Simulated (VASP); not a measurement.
# Si6O in VASP: further runs

Runs on Si6O. Level: PBEsol. Tasks: relaxation of the atoms.

All numbers are computed with VASP 6.6.1; they aren't measurements. Logs are shortened: lines on timing, memory, paths and dates and some standing lists are left out, and cuts for length are marked.

## 1. The cell of the first run

The cell holds a slab with vacuum, 7 atoms: a = 3.842 Å, b = 3.842 Å, c = 26.058 Å, α = 90.00°, β = 90.00°, γ = 120.00°.

## 2. Relaxation of the atoms, PBEsol, collinear spin, ferromagnetic start

INCAR reads:

```
SYSTEM = Si6O
ALGO = Normal ; DIPOL = 0.5 0.5 0.490
EDIFF = 1E-6 ; EDIFFG = -0.03
ENCUT = 520 ; GGA = PS
IBRION = 2 ; IDIPOL = 3
ISIF = 2 ; ISMEAR = 0
ISPIN = 2 ; KPAR = 4
LASPH = .TRUE. ; LCHARG = .FALSE.
LDIPOL = .TRUE. ; LORBIT = 11
LREAL = .FALSE. ; LWAVE = .FALSE.
MAGMOM = 0 0 0 0 0 0 2 ; NELM = 150
NSW = 90 ; PREC = Accurate
SIGMA = 0.05
```

KPOINTS reads:

```
k-points
0
G
  9 9 1
  0 0 0
```

POSCAR reads:

```
Si6O
1.0
    3.8417168278      0.0000000000      0.0000000000
   -1.9208584139      3.3270243670      0.0000000000
    0.0000000000      0.0000000000     26.0576844733
Si O
6 1
Selective dynamics
Direct
    0.3333333333      0.6666666667      0.3261993601  F F F
    0.0000000000      0.0000000000      0.3562936366  F F F
    0.0000000000      0.0000000000      0.4465764664  F F F
    0.6666666667      0.3333333333      0.4759187077  T T T
    0.6666666667      0.3333333333      0.5684832977  T T T
    0.3333333333      0.6666666667      0.5943515468  T T T
    0.3333333333      0.6666666667      0.6626615304  T T T
```

Potentials or basis: VASP PAW PBE potentials, release 64 (Si, O).

Run with:

```console
> cat potpaw_PBE.64/Si/POTCAR potpaw_PBE.64/O/POTCAR > POTCAR
> mpirun -np 4 vasp_std > vasp.out
```

OUTCAR:

```text
SYSTEM = Si6O
   EDIFF = 1E-6
   EDIFFG = -0.03
   ENCUT = 520
   GGA = PS
   IBRION = 2
   ISIF = 2
   ISMEAR = 0
   ISPIN = 2
   LASPH = .TRUE.
   LORBIT = 11
   LREAL = .FALSE.
   NELM = 150
   NSW = 90
   PREC = Accurate

 ion  position               nearest neighbor table
   1  0.333  0.667  0.326-   2 2.35   2 2.35   2 2.35
   2  0.000  0.000  0.356-   1 2.35   1 2.35   1 2.35   3 2.35
   3  0.000  0.000  0.447-   4 2.35   4 2.35   4 2.35   2 2.35
   4  0.667  0.333  0.476-   3 2.35   3 2.35   3 2.35   5 2.41
   5  0.667  0.333  0.568-   6 2.32   6 2.32   6 2.32   4 2.41
   6  0.333  0.667  0.594-   7 1.78   5 2.32   5 2.32   5 2.32
   7  0.333  0.667  0.663-   6 1.78

  LATTYP: Found a hexagonal cell.
 ALAT       =     3.8417168278
 C/A-ratio  =     6.7828227955

  Lattice vectors:

 A1 = (   3.8417168278,   0.0000000000,   0.0000000000)
 A2 = (  -1.9208584139,   3.3270243670,   0.0000000000)
 A3 = (   0.0000000000,   0.0000000000,  26.0576844733)

Analysis of symmetry for initial positions (statically):
=====================================================================
 Subroutine PRICEL returns:
 Original cell was already a primitive cell.

 Routine SETGRP: Setting up the symmetry group for a
 hexagonal supercell.

 Subroutine GETGRP returns: Found  6 space group operations
 (whereof  6 operations were pure point group operations)
 out of a pool of 24 trial point group operations.

The static configuration has the point symmetry C_3v.

Analysis of symmetry for dynamics (positions and initial velocities):
=====================================================================
 Subroutine PRICEL returns:
 Original cell was already a primitive cell.

 Routine SETGRP: Setting up the symmetry group for a
 hexagonal supercell.

 Subroutine GETGRP returns: Found  6 space group operations
 (whereof  6 operations were pure point group operations)
 out of a pool of 24 trial point group operations.

The dynamic configuration has the point symmetry C_3v.

Analysis of constrained symmetry for selective dynamics:
=====================================================================
 Subroutine PRICEL returns:
 Original cell was already a primitive cell.

 Routine SETGRP: Setting up the symmetry group for a
 hexagonal supercell.

 Subroutine GETGRP returns: Found  6 space group operations
 (whereof  6 operations were pure point group operations)
 out of a pool of 24 trial point group operations.

The constrained configuration has the point symmetry C_3v.

Analysis of structural, dynamic, and magnetic symmetry:
[... 237 lines left out ...]

  energy  without entropy=      -37.0468470450  energy(sigma->0) =      -37.04994134

 dipolmoment           0.000000      0.000000     -0.751333 electrons x Angstroem

--------------------------------------- Ionic step        3  -------------------------------------------

 number of electron      30.0000000 magnetization       0.0000086

 number of electron      30.0000000 magnetization      -0.0000013
[... 32 lines left out ...]
  FREE ENERGIE OF THE ION-ELECTRON SYSTEM (eV)
  ---------------------------------------------------
  free  energy   TOTEN  =       -38.6382479287 eV

  energy  without entropy=      -38.6302946885  energy(sigma->0) =      -38.63427131

[... ionic steps 4 to 19 ...]

--------------------------------------- Ionic step       20  -------------------------------------------

 number of electron      30.0000001 magnetization      -0.0006559

------------------------ aborting loop because EDIFF is reached ----------------------------------------
[... 79 lines left out ...]
 number of electron      30.0000002 magnetization      -0.0001435

 number of electron      30.0000002 magnetization       0.0001192

 dipolmoment           0.000000      0.000000      0.325938 electrons x Angstroem

 Free energy of the ion-electron system (eV)
  ---------------------------------------------------
  ext. energy  EPLUGINS =         0.00000000
  ---------------------------------------------------
  free energy    TOTEN  =       -38.98755506 eV

  energy without entropy =      -38.98120290  energy(sigma->0) =      -38.98437898

 E-fermi :  -2.3707     XC(G=0):  -4.2751

 val. band max:       -2.3904654167   @ k =   0.4444   0.0000   0.0000
 cond. band min:      -2.3368550529   @ k =   0.4444   0.1111   0.0000
 fundamental gap:      0.0536103638
 Fermi energy:        -2.3706656696

 spin component 1

 k-point     1 :       0.0000    0.0000    0.0000
  band No.  band energies     occupation
      1     -19.3947      1.00000
      2     -13.9324      1.00000
      3     -12.8711      1.00000
      4     -11.8827      1.00000
      5      -8.1303      1.00000
      6      -5.9042      1.00000
[... 252 lines left out ...]
      6      -8.8559      1.00000
[... 12 lines left out ...]
     19       0.6242      0.00000
     20       2.9152      0.00000
 Fermi energy:        -2.3706656696

 spin component 2

 k-point     1 :       0.0000    0.0000    0.0000
  band No.  band energies     occupation
      1     -19.3947      1.00000
      2     -13.9324      1.00000
      3     -12.8711      1.00000
      4     -11.8827      1.00000
      5      -8.1303      1.00000
      6      -5.9042      1.00000
[... 265 lines left out ...]
     19       0.6242      0.00000
     20       2.9152      0.00000

------------------------ aborting loop because EDIFF is reached ----------------------------------------

 vacuum level on the upper side and lower side of the slab       (xc-potential included)         2.199        -2.356

  FORCE on cell =-STRESS in cart. coord.  units (eV):
  Direction    XX          YY          ZZ          XY          YZ          ZX
  --------------------------------------------------------------------------------------
  -------------------------------------------------------------------------------------
  Total       -0.7880859     -0.7880859     -0.3378614     -0.0000000      0.0000000      0.0000000
  in kB       -3.7911154     -3.7911154     -1.6252942     -0.0000000      0.0000000      0.0000000
  external PRESSURE =      -3.0691750 kB  Pullay stress =       0.0000000 kB
[... 22 lines left out ...]
  FREE ENERGIE OF THE ION-ELECTRON SYSTEM (eV)
  ---------------------------------------------------
  free  energy   TOTEN  =       -38.9875550597 eV

  energy  without entropy=      -38.9812029010  energy(sigma->0) =      -38.98437898

 reached required accuracy - stopping structural energy minimisation

 vacuum level on the upper side and lower side of the slab         6.885         2.278

 total charge

# of ion       s       p       d       tot
------------------------------------------
    1        0.803   0.843   0.000   1.646
    2        0.758   0.917   0.000   1.675
    3        0.772   0.898   0.000   1.670
    4        0.759   0.935   0.000   1.694
    5        0.800   0.859   0.000   1.658
    6        0.756   0.947   0.000   1.703
    7        1.602   3.326   0.000   4.928
--------------------------------------------------
tot          6.249   8.725   0.000  14.974

 magnetization (x)

# of ion       s       p       d       tot
------------------------------------------
    1       -0.000   0.000   0.000   0.000
    2        0.000   0.000   0.000   0.000
    3        0.000   0.000   0.000   0.000
    4        0.000   0.000   0.000   0.000
    5        0.000   0.000   0.000   0.000
    6        0.000   0.000   0.000   0.000
    7        0.000  -0.000   0.000  -0.000
--------------------------------------------------
tot          0.000   0.000   0.000   0.000
```

Wall time 16 min (4 MPI ranks of Intel Xeon 6975P-C (Granite Rapids), shared host); peak memory 0.64 GiB.

Results:

- Free energy: -38.9876 eV
- Energy gained by relaxing: 107.4 meV/atom
- Ionic steps: 22
- Band gap on the k mesh: zero (filled and empty bands overlap)
- Net moment: 0.00 μB per cell
- Valence electrons inside the program's atomic spheres: Si 1.65, 1.68, 1.67, 1.69, 1.66, 1.70; O 4.93

The path:
```csv
step,energy change (eV),largest force on free atoms (eV/Å),pressure (GPa)
1,0.0000,5.1541,-1.00
2,1.1824,20.2820,4.25
3,-0.4028,3.9898,-0.70
4,-0.5888,2.7049,-0.38
5,-0.6705,1.7858,0.51
6,-0.6867,0.9816,0.15
7,-0.6875,0.9765,0.20
8,-0.7275,0.3270,0.12
9,-0.7324,0.4000,0.08
10,-0.7410,0.2759,0.07
11,-0.7443,0.4506,0.07
12,-0.7461,0.2313,-0.10
13,-0.7465,0.0685,-0.05
14,-0.7468,0.0656,-0.05
15,-0.7475,0.0582,-0.07
16,-0.7487,0.0707,-0.10
17,-0.7505,0.0948,-0.15
18,-0.7514,0.1352,-0.26
19,-0.7517,0.1066,-0.30
20,-0.7518,0.0804,-0.32
21,-0.7521,0.0467,-0.31
22,-0.7521,0.0293,-0.31
```

Final structure:
```
Si O
1.0
     3.84172    0.00000    0.00000
    -1.92086    3.32702    0.00000
     0.00000    0.00000   26.05768
Si O
6 1
Direct
  0.33333 0.66667 0.32620
  0.00000 0.00000 0.35629
  0.00000 0.00000 0.44658
  0.66667 0.33333 0.47666
  0.66667 0.33333 0.56632
  0.33333 0.66667 0.60401
  0.33333 0.66667 0.66385
```

Caveat: the PAW data sets were made with another functional, which shifts forces and pressure a little.

[end of part 1 of 2]

The gap in the log of VASP goes by the Fermi energy; the results here count the filled bands.